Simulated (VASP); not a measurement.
Set up this calculation in VASP 6.6.1, as the native input.

```
Task                   : single point
Functional             : PBEsol
Potentials or basis    : VASP PAW PBE potentials, release 64 (Ge_d)
Cutoff                 : 520 eV
k mesh                 : 11 × 11 × 6
Occupations            : methfessel-paxton, width 0.05 eV
Spin                   : no spin polarisation
Dipole correction      : no
Further INCAR settings : ALGO = Normal; EDIFF = 1e-07; NBANDS = 21
```

The structure of Ge lies in POSCAR:

```
Ge
1.0
    1.5011612483     -2.6175518828      0.0000000000
    1.5011612483      2.6175518828      0.0000000000
    0.0000000000      0.0000000000      4.7692550098
Ge
2
Direct
    0.6665500000      0.3334500000      0.2500000000
    0.3334500000      0.6665500000      0.7500000000
```

This isn't the form of Ge at room conditions, which is diamond.

The input as run:

INCAR

```
SYSTEM = Ge
ALGO = Normal
EDIFF = 1E-7
ENCUT = 520
GGA = PS
ISIF = 2
ISMEAR = 1
LASPH = .True.
LCHARG = .False.
LREAL = .False.
LWAVE = .False.
NBANDS = 21
NELM = 60
PREC = Accurate
SIGMA = 0.05
```

KPOINTS

```
k-points
0
Gamma
  11 11 6
  0 0 0
```

Potentials or basis: VASP PAW PBE potentials, release 64 (Ge_d).

Command:

```console
$ cat potpaw_PBE.64/Ge_d/POTCAR > POTCAR
$ mpirun -np 1 vasp_std > vasp.out
```

Results of the run:

```
Pressure               : -1.6 GPa
Largest force          : 0.009 eV/Å
Band gap on the k mesh : zero (bands 14 and 15 overlap by 9.10 eV)
```

Caveat: the stress differs along the axes, from -4 to 2 GPa; the PAW data sets were made with another functional, which shifts forces and pressure a little.

Wall time 26 s on 1 thread of Intel(R) Xeon(R) 6975P-C (Granite Rapids) (shared host), peak memory 0.21 GiB.
